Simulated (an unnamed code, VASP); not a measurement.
## Two plane-wave programs on SiO2

```
Si O
1.0
     5.06052    0.00000    0.00000
    -2.53026    4.38254    0.00000
     0.00000    0.00000    5.54135
Si O
3 6
Cartesian
  2.5303 0.0000 0.0000
  1.2651 2.1913 3.6942
  -1.2651 2.1913 1.8471
  -0.9468 3.4683 0.9236
  0.0000 1.8284 2.7707
  1.5835 0.9142 4.6178
  3.4770 0.9142 0.9236
  2.5303 2.5541 2.7707
  0.9468 3.4683 4.6178
```

Alike in both runs: task relaxation of cell and atoms; functional r2SCAN; dispersion rVV10; k mesh 6 × 6 × 5; occupations fermi-dirac, width 0.05 eV; no spin polarisation.

|  | VASP | unnamed code |
| --- | --- | --- |
| version | VASP 6.6.1 | unnamed code |
| potentials or method | VASP PAW PBE potentials, release 64 (Si, O) | unnamed-code PAW |
| plane-wave cutoff (eV) | 660 | 500 |
| valence electrons in the cell | 48 | 48 |

VASP gave:

```
gap on the k mesh at the Fermi level, each at its own relaxed structure (eV)  : 6.19
relaxed volume (Å³/atom)                                                      : 13.58
relaxed length of the cell vector where the two differ most in proportion (Å) : 5.532
```

Task: What did the unnamed code give for the same quantities?

Result: gap on the k mesh at the Fermi level, each at its own relaxed structure (eV): 6.19; relaxed volume (Å³/atom): 13.58; relaxed length of the cell vector where the two differ most in proportion (Å): 5.535.

VASP's potentials were made for PBE, not for r2SCAN.

Noted on the unnamed code's run: odd divisions of the mesh miss points on the zone boundary, where band edges often lie, so the gap on the mesh can be too wide; the plane-wave basis is chosen anew once the cell has moved, so the energies of steps on either side of that aren't comparable.

How long it took:

|  | VASP | unnamed code |
| --- | --- | --- |
| wall time | not given | 61 s |
| run on | 1 core | 4 threads |
| processor | virtual AMD Turin | Arm Neoverse N1 |
| launch command | `mpirun -np 1 vasp_std > vasp.out` | `dft run input.yaml --threads 4 --pin off --max-ram 11264MiB --backend cpu --events-out ev --progress --plain --runs-dir out` |

Each time is that of a single run on a host shared with other jobs, which can slow it. The unnamed code's time covers its whole relaxation, of 6 steps. The unnamed code was a development build. These times show the scale of the cost.
